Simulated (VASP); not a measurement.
Set up this calculation in VASP 6.6.1, as the native input.

* Task: single point
* Functional: PBEsol
* Dispersion: D4
* Potentials or basis: VASP PAW PBE potentials, release 64 (Mg)
* Cutoff: 600 eV
* k mesh: 15 × 15 × 8
* Occupations: gaussian, width 0.1 eV
* Spin: no spin polarisation
* Dipole correction: no
* Further INCAR settings: ALGO = Normal; EDIFF = 1e-06; NBANDS = 9

The structure of Mg lies in POSCAR:

```
Mg
1.0
    3.1792313587      0.0000000000      0.0000000000
   -1.5896156793      2.7532951211      0.0000000000
    0.0000000000      0.0000000000      5.0929575687
Mg
2
Direct
    0.3333333333      0.6666666667      0.2500000000
    0.6666666667      0.3333333333      0.7500000000
```

These files were run (other wordings do the same):

INCAR

```
PREC = Accurate
ENCUT = 600
EDIFF = 1E-6
ISMEAR = 0
SIGMA = 0.1
LREAL = False
LASPH = True
NELM = 120
ALGO = Normal
ISIF = 2
LWAVE = False
LCHARG = True
GGA = PS
IVDW = 13
LELF = True
LVHAR = True
NBANDS = 9
GGA_COMPAT = False
```

KPOINTS

```
Automatic mesh
0
Gamma
  15 15 8
```

Potentials or basis: VASP PAW PBE potentials, release 64 (Mg).

Run with:

```sh
$ cat potpaw_PBE.64/Mg/POTCAR > POTCAR
$ mpirun -np 1 vasp_std > vasp.out
```

It gave:

```yaml
Pressure: 0.0 GPa
Band_gap_on_the_k_mesh: zero (bands 2 and 3 overlap by 2.01 eV)
Dispersion_energy_per_atom: -0.045 eV
```

Caveat: the PAW data sets were made with another functional, which shifts forces and pressure a little.

Run time: 21 s on 1 thread of Intel(R) Xeon(R) Processor (Emerald Rapids) (shared host), peak memory 0.22 GiB.
